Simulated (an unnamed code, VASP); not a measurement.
## Two plane-wave programs on TiS2

```
Ti S
1.0
    -3.35886    0.00000    0.00000
     0.00000    0.00000    5.52428
     0.00000    5.81771    0.00000
Ti S
2 4
Direct
  0.50000 0.00000 0.50000
  0.00000 0.00000 0.00000
  0.00000 0.25870 0.33333
  0.50000 0.25870 0.83333
  0.50000 0.74130 0.16667
  0.00000 0.74130 0.66667
```

Alike in both runs: task relaxation of cell and atoms; functional PBE; dispersion D3(BJ); k mesh 10 × 6 × 6; occupations gaussian, width 0.1 eV; no spin polarisation.

|  | VASP | unnamed code |
| --- | --- | --- |
| version | VASP 6.6.1 | unnamed code |
| potentials or method | VASP PAW PBE potentials, release 64 (Ti_sv, S), cutoff 500 eV | scalar-relativistic, plane waves, PAW |
| valence electrons in the cell | 48 | 48 |

```tsv
	VASP	unnamed code	unnamed code less VASP
gap on the k mesh at the Fermi level, each at its own relaxed structure (eV)	none	none	-
relaxed volume (Å³/atom)	17.99	17.99	0.000
relaxed cell length with the largest relative difference (Å)	5.524	5.524	0.0000
```

A gap of «none» marks a metal or a gap that the smearing closes.

Noted on VASP's run: the relaxation stopped at its first step, so nothing moved.

Time and hardware:

- unnamed code: 45 s of wall time on 1 thread of an Arm Neoverse V2, started by `dft run input.yaml --threads 1 --pin off --max-ram 2560MiB --backend cpu --events-out ev --progress --plain --runs-dir out`.

Each run was timed once on a shared host, so it is rough. The unnamed code's time covers its whole relaxation, of 2 steps. The unnamed code was a development build.
